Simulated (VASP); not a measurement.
# AlBH6 (P1) in VASP: relaxation of cell and atoms with PBEsol

Aim: the relaxation of cell and atoms of AlBH6 with PBEsol.

Everything below comes from runs of VASP 6.6.1. Logs are shortened: lines on timing, memory, paths and dates and some standing lists are left out, and cuts for length are marked.

## Step 1: The cell of the first run

The typed cell holds 8 atoms: a = 4.084 Å, b = 4.020 Å, c = 4.238 Å, α = 62.25°, β = 89.28°, γ = 58.71°.

## Step 2: Relaxation of cell and atoms, PBEsol

File INCAR:

```
SYSTEM = AlBH6
PREC = Accurate ; ENCUT = 600
EDIFF = 1E-6 ; ISMEAR = -1
SIGMA = 0.05 ; LREAL = .FALSE.
LASPH = .TRUE. ; NELM = 80
ALGO = Normal ; ISIF = 3
LWAVE = .FALSE. ; LCHARG = .FALSE.
GGA = PS ; IBRION = 2
NSW = 100 ; EDIFFG = -0.01
```

File KPOINTS:

```
Automatic mesh
0
G
  6 6 6
  0 0 0
```

File POSCAR:

```
AlBH6
1.0
    4.0835138639      0.0792293877     -0.0267635841
    2.0214886713      3.4737582044      0.0719348656
    0.0346101306      2.1878598057      3.6289716743
Al B H
1 1 6
Direct
   -0.0051182792      0.0401185008      0.0223230766
    0.5249959103     -0.0537504206      0.5560321393
    0.6531866416      0.8781744016      0.2220108574
    0.2928659570      0.0760616398      0.7446230480
    0.4877189428      0.6345156068      0.6399221754
    0.4344273159      0.3946915994      0.3335674742
    0.1788187197      0.1087630558      0.2889046045
    0.8245340216      0.8684233992      0.7074062903
```

Potentials or basis: VASP PAW PBE potentials, release 64 (Al, B, H).

On the command line:

```sh
$ cat potpaw_PBE.64/Al/POTCAR potpaw_PBE.64/B/POTCAR potpaw_PBE.64/H/POTCAR > POTCAR
$ mpirun -np 1 vasp_std > vasp.out
```

OUTCAR:

```text
SYSTEM = AlBH6
   PREC = Accurate
   ENCUT = 600
   EDIFF = 1E-6
   ISMEAR = -1
   LREAL = .FALSE.
   LASPH = .TRUE.
   NELM = 80
   ISIF = 3
   GGA = PS
   IBRION = 2
   NSW = 100
   EDIFFG = -0.01

 ion  position               nearest neighbor table
   1  0.995  0.040  0.022-   7 1.56   4 1.70   3 1.87   6 1.93   5 1.99   8 2.03   2 2.64
   2  0.525  0.946  0.556-   8 1.20   5 1.23   4 1.29   6 1.42   7 1.45   1 2.64
   3  0.653  0.878  0.222-   1 1.87
   4  0.293  0.076  0.745-   2 1.29   1 1.70
   5  0.488  0.635  0.640-   2 1.23   1 1.99
   6  0.434  0.395  0.334-   2 1.42   1 1.93
   7  0.179  0.109  0.289-   2 1.45   1 1.56
   8  0.825  0.868  0.707-   2 1.20   1 2.03

  LATTYP: Found a triclinic cell.
 ALAT       =     7.0637679201
 B/A-ratio  =     0.5782140835
 C/A-ratio  =     0.5999082971
 COS(alpha) =     0.0125693152
 COS(beta)  =     0.2722252657
 COS(gamma) =     0.8738039407

  Lattice vectors:

 A1 = (  -6.1050025352,  -3.5529875921,  -0.0451712815)
 A2 = (  -4.0835138639,  -0.0792293877,   0.0267635841)
 A3 = (  -0.0346101306,  -2.1878598057,  -3.6289716743)

Analysis of symmetry for initial positions (statically):
=====================================================================
 Subroutine PRICEL returns:
 Original cell was already a primitive cell.

 Routine SETGRP: Setting up the symmetry group for a
 triclinic supercell.

 Subroutine GETGRP returns: Found  1 space group operations
 (whereof  1 operations were pure point group operations)
 out of a pool of  2 trial point group operations.

The static configuration has the point symmetry C_1 .

Analysis of symmetry for dynamics (positions and initial velocities):
=====================================================================
 Subroutine PRICEL returns:
 Original cell was already a primitive cell.

 Routine SETGRP: Setting up the symmetry group for a
 triclinic supercell.

 Subroutine GETGRP returns: Found  1 space group operations
 (whereof  1 operations were pure point group operations)
 out of a pool of  2 trial point group operations.

The dynamic configuration has the point symmetry C_1 .

 Subroutine INISYM returns: Found  1 space group operations
 (whereof  1 operations are pure point group operations),
 and found     1 'primitive' translations

----------------------------------------------------------------------------------------

                                     Primitive cell

  volume of cell :      50.1386

  direct lattice vectors                    reciprocal lattice vectors
     4.083513864  0.079229388 -0.026763584     0.248287387 -0.146263212  0.085812227
     2.021488671  3.473758204  0.071934866    -0.006902387  0.295578193 -0.178134418
     0.034610131  2.187859806  3.628971674     0.001967936 -0.006937752  0.279724068

  length of vectors
     4.084370094  4.019774513  4.237612984     0.300671402  0.345175292  0.279817010

  position of ions in fractional coordinates (direct lattice)
     0.994881721  0.040118501  0.022323077
     0.524995910  0.946249579  0.556032139
     0.653186642  0.878174402  0.222010857
     0.292865957  0.076061640  0.744623048
     0.487718943  0.634515607  0.639922175
     0.434427316  0.394691599  0.333567474
     0.178818720  0.108763056  0.288904604
     0.824534022  0.868423399  0.707406290

  ion indices of the primitive-cell ions
   primitive index   ion index
                 1           1
                 2           2
                 3           3
                 4           4
                 5           5
                 6           6
                 7           7
                 8           8

----------------------------------------------------------------------------------------

 KPOINTS: Automatic mesh

Automatic generation of k-mesh.
 Grid dimensions read from file:
 generate k-points for:    6    6    6

 Generating k-lattice:

  Cartesian coordinates                     Fractional coordinates (reciprocal lattice)
     0.041381231 -0.024377202  0.014302038     0.166666667 -0.000000000  0.000000000
    -0.001150398  0.049263032 -0.029689070     0.000000000  0.166666667  0.000000000
     0.000327989 -0.001156292  0.046620678     0.000000000  0.000000000  0.166666667

  Length of vectors
     0.050111900  0.057529215  0.046636168

  Shift w.r.t. Gamma in fractional coordinates (k-lattice)
     0.000000000  0.000000000  0.000000000

 Subroutine IBZKPT returns following result:
 ===========================================

 Found    112 irreducible k-points:

 Following reciprocal coordinates:
            Coordinates               Weight
  0.000000  0.000000  0.000000      1.000000
  0.166667 -0.000000 -0.000000      2.000000
  0.333333 -0.000000 -0.000000      2.000000
  0.500000 -0.000000  0.000000      1.000000
 -0.000000  0.166667  0.000000      2.000000
  0.166667  0.166667  0.000000      2.000000
[... 16 lines left out ...]
  0.333333 -0.000000  0.166667      2.000000
  0.500000  0.000000  0.166667      2.000000
 [... further k-points ...]
   k-points           NKPTS =    112   k-points in BZ     NKDIM =    112   number of bands    NBANDS=     11
   number of dos      NEDOS =    301   number of ions     NIONS =      8
   total plane-waves  NPLWV =  41472
   dimension x,y,z NGX =    36 NGY =   32 NGZ =   36
   dimension x,y,z NGXF=    72 NGYF=   64 NGZF=   72
   ions per type =               1   1   6
   NGX,Y,Z   is equivalent  to a cutoff of  14.65, 13.23, 14.12 a.u.
   NGXF,Y,Z  is equivalent  to a cutoff of  29.31, 26.47, 28.25 a.u.
 SYSTEM =  AlBH6
   PREC   = accura    normal or accurate (medium, high low for compatibility)
   ISTART =      0    job   : 0-new  1-cont  2-samecut
   ICHARG =      2    charge: 1-file 2-atom 10-const
   ISPIN  =      1    spin polarized calculation?
   LNONCOLLINEAR =      F non collinear calculations
   LSORBIT =      F    spin-orbit coupling
   LASPH  =      T    aspherical Exc in radial PAW
   ENCUT  =  600.0 eV  44.10 Ry    6.64 a.u.   8.16  8.03  8.46*2*pi/ulx,y,z
   NELM   =     80;   NELMIN=  2; NELMDL= -5     # of ELM steps
   EDIFF  = 0.1E-05   stopping-criterion for ELM
   LREAL  =      F    real-space projection
   EDIFFG = -.1E-01   stopping-criterion for IOM
   NSW    =    100    number of steps for IOM
   IBRION =      2    ionic relax: 0-MD 1-quasi-New 2-CG
   NFREE  =      1    steps in history (QN), initial steepest desc. (CG)
   ISIF   =      3    stress and relaxation
   ISYM   =      2    0-nonsym 1-usesym 2-fastsym
   POTIM  = 0.5000    time-step for ionic-motion
   TEBEG  =    0.0;   TEEND  =   0.0 temperature during run
   PSTRESS=    0.0 pullay stress
   NELECT =      12.0000    total number of electrons
   NUPDOWN=      -1.0000    fix difference up-down
   EMIN   =  10.00;   EMAX   =-10.00  energy-range for DOS
   EFERMI =   0.00;   METHOD = LEGACY
   ISMEAR =    -1;   SIGMA  =   0.05  broadening in eV -4-tet -1-fermi 0-gaus
   EFERMI_NEDOS =   21; number of points for ismear=-14 and -15
   IALGO  =     38    algorithm
   IMIX   =      4    mixing-type and parameters
     AMIX     =   0.40;   BMIX     =  1.00
     AMIX_MAG =   1.60;   BMIX_MAG =  1.00
  volume/ion in A,a.u.               =       6.27        42.29
  Fermi-wavevector in a.u.,A,eV,Ry     =   1.016431  1.920776 14.056607  1.033131
  Thomas-Fermi vector in A             =   2.149774
   LORBIT       =      0    0 simple, 1 ext, 2 COOP (PROOUT), +10 PAW based schemes
   GGA     = PS    functional components
   LHFCALC =     F    Hartree Fock is set to
   AEXX    =    0.0000 exact exchange contribution
   IVDW    =     0    specifies the selected vdW correction
   LEPSILON=     F    determine dielectric tensor
   LRPA    =     F    only Hartree local field effects (RPA)
 conjugate gradient relaxation of ions
 non-spin polarized calculation
  energy-cutoff  :      600.00
  volume of cell :       50.14
 maximum number of plane-waves:      1687
 NGX is ok and might be reduce to    36

--------------------------------------- Ionic step        1  -------------------------------------------

 number of electron      12.0000001 magnetization

 Free energy of the ion-electron system (eV)
  ---------------------------------------------------
  ext. energy  EPLUGINS =         0.00000000
  ---------------------------------------------------
  free energy    TOTEN  =       -27.65463689 eV

  energy without entropy =      -27.65329000  energy(sigma->0) =      -27.65396344

------------------------ aborting loop because EDIFF is reached ----------------------------------------

  FORCE on cell =-STRESS in cart. coord.  units (eV):
  Direction    XX          YY          ZZ          XY          YZ          ZX
  --------------------------------------------------------------------------------------
  -------------------------------------------------------------------------------------
  Total        1.8464161      2.0430571      3.0443059      0.2415450      1.5524549      1.8270068
  in kB       59.0021450     65.2857980     97.2806593      7.7185598     49.6086260     58.3819198
  external PRESSURE =      73.8562008 kB  Pullay stress =       0.0000000 kB
[... 69 lines left out ...]
  energy  without entropy=      -28.3475532003  energy(sigma->0) =      -28.34800854

--------------------------------------- Ionic step        3  -------------------------------------------

 number of electron      12.0000000 magnetization

 E-fermi :   2.5868     XC(G=0):  -9.6211

 val. band max:        2.4360804644   @ k =   0.3333   0.5000   0.5000
 cond. band min:       2.6451877628   @ k =   0.0000   0.0000   0.0000
 fundamental gap:      0.2091072984
 Fermi energy:         2.5867888818

 k-point     1 :       0.0000    0.0000    0.0000
  band No.  band energies     occupation
      1      -9.5925      2.00000
      2      -2.0545      2.00000
      3      -1.9000      2.00000
      4      -1.2207      2.00000
      5       1.2659      2.00000
      6       2.0611      1.99995
      7       2.6452      0.47444
      8       6.1068      0.00000
      9       6.9954      0.00000
     10       7.6848      0.00000
     11       7.8619      0.00000
[... 357 lines left out ...]
  FREE ENERGIE OF THE ION-ELECTRON SYSTEM (eV)
  ---------------------------------------------------
  free  energy   TOTEN  =       -28.3812717604 eV

  energy  without entropy=      -28.3804648922  energy(sigma->0) =      -28.38086833

[... ionic steps 4 to 25 ...]

--------------------------------------- Ionic step       26  -------------------------------------------

 number of electron      12.0000000 magnetization

------------------------ aborting loop because EDIFF is reached ----------------------------------------

  FORCE on cell =-STRESS in cart. coord.  units (eV):
  Direction    XX          YY          ZZ          XY          YZ          ZX
  --------------------------------------------------------------------------------------
  -------------------------------------------------------------------------------------
  Total       -0.0122593     -0.0003128      0.0057069     -0.0046620     -0.0044140     -0.0101055
  in kB       -0.3959732     -0.0101048      0.1843320     -0.1505832     -0.1425717     -0.3264065
  external PRESSURE =      -0.0739153 kB  Pullay stress =       0.0000000 kB
[... 69 lines left out ...]
  energy  without entropy=      -28.7375303446  energy(sigma->0) =      -28.73831937

--------------------------------------- Ionic step       28  -------------------------------------------

 number of electron      12.0000000 magnetization

 Free energy of the ion-electron system (eV)
  ---------------------------------------------------
  ext. energy  EPLUGINS =         0.00000000
  ---------------------------------------------------
  free energy    TOTEN  =       -28.73914119 eV

  energy without entropy =      -28.73755211  energy(sigma->0) =      -28.73834665

 E-fermi :   2.5925     XC(G=0):  -9.8392

 val. band max:        2.5717838305   @ k =   0.0000   0.0000   0.0000
 cond. band min:       3.3240296531   @ k =   0.1667  -0.0000  -0.0000
 fundamental gap:      0.7522458227
 Fermi energy:         2.5924845104

 k-point     1 :       0.0000    0.0000    0.0000
  band No.  band energies     occupation
      1      -9.6280      2.00000
      2      -1.9917      2.00000
      3      -1.2679      2.00000
      4      -1.2625      2.00000
      5       2.4344      1.91867
      6       2.4402      1.90912
      7       2.5718      1.20410
      8       7.2104      0.00000
      9       7.2113      0.00000
     10       7.9439      0.00000
     11       8.2689      0.00000
[... 357 lines left out ...]
  FREE ENERGIE OF THE ION-ELECTRON SYSTEM (eV)
  ---------------------------------------------------
  free  energy   TOTEN  =       -28.7391411889 eV

  energy  without entropy=      -28.7375521069  energy(sigma->0) =      -28.73834665

 reached required accuracy - stopping structural energy minimisation
```

Run time: 16 min. Hardware: 1 thread of Intel Xeon 6975P-C (Granite Rapids), shared host; peak memory 0.25 GiB.

What came out:

```
Free energy                           : -28.7391 eV
Relaxed volume                        : 6.20 Å³/atom
Relaxed cell                          : a = 4.004 Å, b = 4.002 Å, c = 4.255 Å, α = 61.97°, β = 89.99°, γ = 59.99°
Space group after relaxing (to 0.1 Å) : R-3 (No. 148)
Energy gained by relaxing             : 135.6 meV/atom
Ionic steps                           : 28
Pressure after relaxing               : 0.0 GPa
Largest force after relaxing          : 0.005 eV/Å
Band gap on the k mesh                : 0.12 eV (least direct gap 0.13 eV)
```

Forces in eV/Å, atoms in the order of the input:
```
Al  -0.002  0.003  0.003
B    0.000 -0.005 -0.001
H    0.000 -0.001  0.002
H    0.001  0.002 -0.003
H    0.000  0.002 -0.003
H   -0.002 -0.003  0.000
H    0.003  0.002  0.002
H    0.000 -0.001 -0.001
```

Step by step:
```csv
step,energy change (eV),largest force (eV/Å),pressure (GPa),volume (Å³)
1,0.0000,2.2675,7.39,50.14
2,-0.6938,1.1758,-2.78,52.25
3,-0.7266,1.0847,-4.65,52.86
4,-0.8796,0.6454,-2.46,51.67
5,-0.9489,0.8549,0.78,50.18
6,-1.0074,0.3941,0.95,49.95
7,-1.0083,0.4520,1.03,49.92
8,-1.0373,0.2008,0.04,50.24
9,-1.0438,0.2162,-0.53,50.47
10,-1.0566,0.1460,-0.55,50.35
11,-1.0618,0.2204,-0.50,50.22
12,-1.0719,0.1259,0.05,49.89
13,-1.0733,0.1299,0.38,49.72
14,-1.0793,0.0751,0.31,49.72
15,-1.0802,0.0771,0.29,49.73
16,-1.0819,0.0461,-0.19,49.90
17,-1.0820,0.0481,-0.28,49.93
18,-1.0830,0.0342,-0.16,49.85
19,-1.0833,0.0428,-0.06,49.79
20,-1.0838,0.0258,0.04,49.70
21,-1.0839,0.0332,0.07,49.68
22,-1.0842,0.0251,-0.03,49.67
23,-1.0842,0.0253,-0.04,49.67
24,-1.0844,0.0119,-0.01,49.63
25,-1.0844,0.0132,0.01,49.61
26,-1.0845,0.0140,-0.01,49.60
27,-1.0845,0.0124,-0.01,49.60
28,-1.0845,0.0047,0.00,49.59
```

Final structure:
```
Al B H
1.0
     4.00354    0.05149   -0.03726
     1.95771    3.48933    0.07454
     0.00645    2.21192    3.63513
Al B H
1 1 6
Direct
  0.98638 0.99325 0.00165
  0.48621 0.99362 0.50177
  0.70020 0.85252 0.27886
  0.27266 0.13434 0.72487
  0.55952 0.55637 0.72457
  0.41358 0.43038 0.27946
  0.12242 0.14300 0.27921
  0.85046 0.84351 0.72440
```

Caveat: the smearing spreads over this small gap; the PAW data sets were made with another functional, which shifts forces and pressure a little.

The gap in the log of VASP goes by the Fermi energy; the results here count the filled bands.